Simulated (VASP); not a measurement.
Set up this calculation in VASP 6.6.1, as the native input.

```yaml
Task: single point
Functional: r2SCAN
Potentials_or_basis: VASP PAW PBE potentials, release 64 (Ga_d, P)
Cutoff: 520 eV
k_mesh: 6 × 6 × 6
Occupations: gaussian, width 0.01 eV
Spin: no spin polarisation
Dipole_correction: no
Further_INCAR_settings: ALGO = Normal; EDIFF = 1e-06; NBANDS = 26
```

Crystal: GaP.

```
CELL_PARAMETERS angstrom
1.94302 1.12180 6.43081
-1.94302 1.12180 6.43081
0.00000 -2.24360 6.43081
ATOMIC_POSITIONS crystal
Ga 0.43537 0.43537 0.43537
Ga 0.56463 0.56463 0.56463
P 0.05739 0.05739 0.05739
P 0.94261 0.94261 0.94261
```

The input as run:

POSCAR

```
GaP
1.0
    1.9430151800      1.1218003300      6.4308101000
   -1.9430151800      1.1218003300      6.4308101000
    0.0000000000     -2.2436006700      6.4308101000
Ga P
2 2
Direct
    0.4353720004      0.4353720004      0.4353719985
    0.5646280011      0.5646280011      0.5646279986
    0.0573890000      0.0573890000      0.0573889997
    0.9426110015      0.9426110015      0.9426109973
```

INCAR.step1

```
SYSTEM = GaP
ALGO = Normal
EDIFF = 1E-4
ENCUT = 520
GGA = PE
ISMEAR = 0
LASPH = .TRUE.
LCHARG = .FALSE.
LREAL = .FALSE.
LWAVE = .TRUE.
NBANDS = 26
NELM = 80
PREC = Accurate
SIGMA = 0.01
```

INCAR.step2

```
SYSTEM = GaP
ALGO = Normal
EDIFF = 1E-6
ENCUT = 520
ISIF = 2
ISMEAR = 0
ISTART = 1
LASPH = .TRUE.
LCHARG = .FALSE.
LMIXTAU = .TRUE.
LREAL = .FALSE.
LWAVE = .FALSE.
METAGGA = R2SCAN
NBANDS = 26
NELM = 80
PREC = Accurate
SIGMA = 0.01
```

KPOINTS

```
k-points
0
G
  6 6 6
  0 0 0
```

Potentials or basis: VASP PAW PBE potentials, release 64 (Ga_d, P).

The run is started by

```bash
$ cat potpaw_PBE.64/Ga_d/POTCAR potpaw_PBE.64/P/POTCAR > POTCAR
$ cp INCAR.step1 INCAR
$ mpirun -np 1 vasp_std > vasp.out
$ cp INCAR.step2 INCAR
$ mpirun -np 1 vasp_std > vasp.out
```

It gave:

The pressure is -2.4 GPa, the largest force is 0.057 eV/Å and the band gap on the k mesh is 1.08 eV (least direct gap 1.48 eV).

Caveat: the PAW data sets were made with another functional, which shifts forces and pressure a little.

Run time: 8.2 min on 1 thread of Intel(R) Xeon(R) 6975P-C (Granite Rapids), with other jobs on the host, peak memory 0.44 GiB.
